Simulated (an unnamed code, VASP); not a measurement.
**VN: VASP beside the unnamed code**

INCAR

```
  ALGO = Normal
  EDIFF = 1E-6
  ENCUT = 600
  GGA = PE
  GGA_COMPAT = F
  ISIF = 2
  ISMEAR = 0
  ISPIN = 2
  ISYM = 0
  LASPH = T
  LCHARG = F
  LDAU = T
  LDAUJ = 0 0
  LDAUL = 2 -1
  LDAUPRINT = 1
  LDAUTYPE = 2
  LDAUU = 6.8 0
  LMAXMIX = 4
  LORBIT = 11
  LREAL = F
  LWAVE = F
  MAGMOM = 1.67 -1.67 -0.01 0.01
  NBANDS = 30
  NELM = 200
  PREC = Accurate
  SIGMA = 0.1
```

KPOINTS

```
k-points
0
Gamma
  9 6 8
```

File POSCAR:

```
VN
1.0
    0.0000000000     -2.0620000000     -2.0620000000
   -4.1240000000     -2.0620000000     -2.0620000000
    0.0000000000      2.0620000000     -2.0620000000
V N
2 2
Direct
    0.5000000000      0.0000000000      0.5000000000
    0.5000000000      0.5000000000      0.0000000000
    0.0000000000      0.0000000000      0.0000000000
    0.0000000000      0.5000000000      0.5000000000
```

Input for the unnamed code:

```yaml
crystal:
  lattice:
    - [0.0, -2.062, -2.062]
    - [-4.124, -2.062, -2.062]
    - [0.0, 2.062, -2.062]
  atoms:
    - { symbol: V, position: [0.5, 0.0, 0.5], spin: 2.0 }
    - { symbol: V, position: [0.5, 0.5, 0.0], spin: -2.0 }
    - { symbol: "N", position: [0.0, 0.0, 0.0] }
    - { symbol: "N", position: [0.0, 0.5, 0.5] }
  symmetry: { detect: false, time_reversal: true }
magnetization:
  spin_polarized: true
hamiltonian:
  xc: pbe
  pseudopotentials: { kind: paw }
  hubbard:
    sites:
      - { site: 0, l: d, u_eff: 6.8, starting_ns: [{ spin: up, occupation_matrix: s0up }, { spin: down, occupation_matrix: s0down }] }
      - { site: 1, l: d, u_eff: 6.8, starting_ns: [{ spin: up, occupation_matrix: s1up }, { spin: down, occupation_matrix: s1down }] }
    occupation_matrices:
      s0up:
        matrix:
          - [1.0e-06, 0.0, 0.0, 0.0, 0.0]
          - [0.0, 0.999999, 0.0, 0.0, 0.0]
          - [0.0, 0.0, 1.0e-06, 0.0, 0.0]
          - [0.0, 0.0, 0.0, 0.999999, 0.0]
          - [0.0, 0.0, 0.0, 0.0, 1.0e-06]
      s0down:
        matrix:
          - [1.0e-06, 0.0, 0.0, 0.0, 0.0]
          - [0.0, 1.0e-06, 0.0, 0.0, 0.0]
          - [0.0, 0.0, 1.0e-06, 0.0, 0.0]
          - [0.0, 0.0, 0.0, 1.0e-06, 0.0]
          - [0.0, 0.0, 0.0, 0.0, 1.0e-06]
      s1down:
        matrix:
          - [0.999999, 0.0, 0.0, 0.0, 0.0]
          - [0.0, 1.0e-06, 0.0, 0.0, 0.0]
          - [0.0, 0.0, 0.999999, 0.0, 0.0]
          - [0.0, 0.0, 0.0, 0.999999, 0.0]
          - [0.0, 0.0, 0.0, 0.0, 1.0e-06]
      s1up:
        matrix:
          - [1.0e-06, 0.0, 0.0, 0.0, 0.0]
          - [0.0, 1.0e-06, 0.0, 0.0, 0.0]
          - [0.0, 0.0, 1.0e-06, 0.0, 0.0]
          - [0.0, 0.0, 0.0, 1.0e-06, 0.0]
          - [0.0, 0.0, 0.0, 0.0, 1.0e-06]
basis:
  ecutwfc: 420
kpoints:
  mp_grid: { grid: [9, 6, 8] }
scf:
  occupations: { method: gaussian, width: 0.1 }
  lower_state_search: "off"
  max_iter: 200
output:
  forces: true
  stress: true
```

Alike in both runs: task single point; functional PBE; k mesh 9 × 6 × 8; occupations gaussian, width 0.1 eV; collinear spin; Hubbard terms V d U = 6.8 eV.

|  | VASP | unnamed code |
| --- | --- | --- |
| version | VASP 6.6.1 | unnamed code |
| potentials or method | VASP PAW PBE potentials, release 64 (V_sv, N) | PAW, plane waves, scalar-relativistic |
| plane-wave cutoff (eV) | 600 | 420 |
| valence electrons in the cell | 36 | 36 |

VASP gave:

| Quantity | Value |
| --- | --- |
| net moment per atom (μB) | 0.00 |
| size of the moment on the site where the two differ most (μB) | 1.81 |

Which values does the unnamed code return?

net moment per atom (μB): 0.00; size of the moment on the site where the two differ most (μB): 1.52.

Site moments also hang on the region over which each program counts them. The programs project onto different local orbitals, so the same U acts differently, and such runs can settle in different states. The unnamed code's warnings: specified occupation not kept.

How long it took:

- unnamed code: 5.8 min of wall time on 2 threads of an Arm Neoverse V1, started by `dft run input.yaml --threads 2 --pin off --max-ram 5120MiB --backend cpu --events-out ev --progress --plain --runs-dir out`.

Each run was timed once on a host shared with other jobs, which can slow it. A run may also have computed things that aren't shown. The unnamed code was a development build. These times show the scale of the cost.
